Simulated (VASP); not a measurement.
A run of VASP 6.6.1 is set up as follows.

The input INCAR:

```
SYSTEM = MgO
  PREC = Accurate
  ENCUT = 520
  EDIFF = 1E-6
  ISMEAR = 0
  SIGMA = 0.02
  LREAL = .False.
  LASPH = .True.
  NELM = 120
  ALGO = Normal
  ISIF = 2
  LWAVE = .False.
  LCHARG = .True.
  LDIPOL = .True.
  IDIPOL = 3
  DIPOL = 0.5 0.5 0.500
  LELF = .True.
  LVHAR = .True.
  LVACPOTAV = .True.
  NBANDS = 11
  GGA_COMPAT = .False.
  NELMDL = -8
```

KPOINTS

```
Automatic mesh
0
Gamma
  9 9 1
  0 0 0
```

POSCAR

```
MgO
1.0
    3.2910000000      0.0000000000      0.0000000000
   -1.6455000000      2.8500896038      0.0000000000
    0.0000000000      0.0000000000     28.0000000000
Mg O
1 1
Direct
    0.3333333333      0.6666666667      0.5101964286
    0.6666666667      0.3333333333      0.4898035714
```

Potentials or basis: VASP PAW LDA potentials, release 64 (Mg, O).

Run with:

```console
$ cat potpaw_LDA.64/Mg/POTCAR potpaw_LDA.64/O/POTCAR > POTCAR
$ mpirun -np 1 vasp_std > vasp.out
```

**Question.** Estimate the largest force.

**Answer.** 3.021 eV/Å.

**Question.** Predict the band gap on the k mesh.

**Answer.** 1.69 eV.

Forces in eV/Å, atoms in the order of the input:
```
Mg   0.000  0.000 -3.021
O    0.000  0.000  3.021
```

Cost: the LDA single point behind this (2 atoms in its input) took 55 s on one MPI rank of Intel Xeon 8481C. The host was shared with other jobs, which can slow a run.
